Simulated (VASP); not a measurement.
Wanted: the native input for a VASP 6.6.1 run.

```yaml
Task: single point
Functional: slater exchange, lda correlation
Potentials_or_basis: VASP PAW PBE potentials, release 64 (Mg, Se)
Cutoff: 600 eV
k_mesh: 5 × 5 × 5
Occupations: gaussian, width 0.01 eV
Spin: no spin polarisation
Dipole_correction: no
Further_INCAR_settings: ALGO = Normal; EDIFF = 1e-06; NBANDS = 11
```

The structure of MgSe lies in POSCAR:

```
MgSe
1.0
    0.0000000000      3.0460769624      3.0460769624
    3.0460769624      0.0000000000      3.0460769624
    3.0460769624      3.0460769624      0.0000000000
Mg Se
1 1
Direct
    0.0000000000      0.0000000000      0.0000000000
    0.2500000000      0.2500000000      0.2500000000
```

These files were run (other wordings do the same):

INCAR

```
PREC = Accurate
ENCUT = 600
EDIFF = 1E-6
ISMEAR = 0
SIGMA = 0.01
LREAL = False
LASPH = True
NELM = 120
ALGO = Normal
ISIF = 2
LWAVE = False
LCHARG = True
GGA = LIBXC
LIBXC1 = LDA_X
LIBXC2 = LDA_C_PW
LELF = True
LVHAR = True
NBANDS = 11
GGA_COMPAT = False
```

KPOINTS

```
Automatic mesh
0
Gamma
  5 5 5
```

Potentials or basis: VASP PAW PBE potentials, release 64 (Mg, Se).

Launch:

```sh
$ cat potpaw_PBE.64/Mg/POTCAR potpaw_PBE.64/Se/POTCAR > POTCAR
$ mpirun -np 1 vasp_std > vasp.out
```

It gave:

- Pressure: -4.4 GPa
- Band gap on the k mesh: 2.09 eV

Caveat: the cell stands under tension; the PAW data sets were made with another functional, which shifts forces and pressure a little.

Wall time 9.8 s on 1 thread of AMD EPYC 7R13 Processor (Zen 3) (shared host), peak memory 0.17 GiB.
